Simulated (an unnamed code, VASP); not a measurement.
# One calculation of AlGe6S, two programs

The input INCAR:

```
SYSTEM = AlGe6S
  ALGO = Normal
  EDIFF = 1E-6
  EDIFFG = -0.04
  ENCUT = 600
  GGA = PE
  IBRION = 2
  ISIF = 3
  ISMEAR = 0
  LASPH = .True.
  LCHARG = .False.
  LREAL = .False.
  LWAVE = .False.
  NELM = 60
  NSW = 90
  PREC = Accurate
  SIGMA = 0.1
```

The input KPOINTS:

```
k-points
0
Gamma
  4 4 4
  0 0 0
```

POSCAR

```
AlGe6S
1.0
    0.0000000000      4.3078368800      4.3078368800
    4.3078368800      0.0000000000      4.3078368800
    4.3078368800      4.3078368800      0.0000000000
Al Ge S
1 6 1
Direct
    0.0000000000      0.0000000000      0.0000000000
    0.7445865900      0.2554134100      0.2554134100
    0.2554134100      0.7445865900      0.7445865900
    0.2554134100      0.7445865900      0.2554134100
    0.7445865900      0.2554134100      0.7445865900
    0.2554134100      0.2554134100      0.7445865900
    0.7445865900      0.7445865900      0.2554134100
    0.5000000000      0.5000000000      0.5000000000
```

Input for the unnamed code:

```yaml
crystal:
  lattice:
    - [0.0, 4.30783688, 4.30783688]
    - [4.30783688, 0.0, 4.30783688]
    - [4.30783688, 4.30783688, 0.0]
  atoms:
    - { symbol: Al, position: [0.0, 0.0, 0.0] }
    - { symbol: Ge, position: [0.74458659, 0.25541341, 0.25541341] }
    - { symbol: Ge, position: [0.25541341, 0.74458659, 0.74458659] }
    - { symbol: Ge, position: [0.25541341, 0.74458659, 0.25541341] }
    - { symbol: Ge, position: [0.74458659, 0.25541341, 0.74458659] }
    - { symbol: Ge, position: [0.25541341, 0.25541341, 0.74458659] }
    - { symbol: Ge, position: [0.74458659, 0.74458659, 0.25541341] }
    - { symbol: S, position: [0.5, 0.5, 0.5] }
basis:
  ecutwfc: 420
kpoints:
  mp_grid: { grid: [4, 4, 4] }
hamiltonian:
  xc: pbe
scf:
  occupations: { method: gaussian, width: 0.1 }
  lower_state_search: "off"
output:
  forces: true
  stress: true
  eigenvalues: true
relax:
  adjacent_minimum: "off"
  f_tol: 0.04
  max_steps: 70
  cell: { stress_tol: 0.4 }
```

Alike in both runs: task relaxation of cell and atoms; functional PBE; k mesh 4 × 4 × 4; occupations gaussian, width 0.1 eV; no spin polarisation.

```csv
,VASP,unnamed code
version,VASP 6.6.1,unnamed code
potentials or method,"VASP PAW PBE potentials, release 64 (Al, Ge_d, S), cutoff 600 eV","scalar-relativistic, plane waves, PAW"
valence electrons in the cell,93,93
```

The unnamed code gave:

| Item | Value |
| --- | --- |
| gap on the k mesh at the Fermi level, each at its own relaxed structure (eV) | none |
| relaxed volume (Å³/atom) | 30.06 |
| relaxed length of the cell vector where the two differ most in proportion (Å) | 6.980 |

Problem. Estimate VASP's values.

Solution. gap on the k mesh at the Fermi level, each at its own relaxed structure (eV): none; relaxed volume (Å³/atom): 29.99; relaxed length of the cell vector where the two differ most in proportion (Å): 6.974.

A gap of «none» marks a metal or a gap that the smearing closes.

Noted on VASP's run: the volume moved by over 15 %.

Cost of the runs:

|  | unnamed code | VASP |
| --- | --- | --- |
| wall time | 51 s | not given |
| run on | 1 thread | 1 core |
| processor | Arm Neoverse V2 | Intel Xeon 6975P-C (Granite Rapids) |
| launch command | `dft run input.yaml --threads 1 --pin off --max-ram 2048MiB --backend cpu --events-out ev --progress --plain --runs-dir out` | `mpirun -np 1 vasp_std > vasp.out` |

Each run was timed once on a shared host, so it is rough. The unnamed code's time covers its whole relaxation, of 9 steps. The unnamed code was a development build.
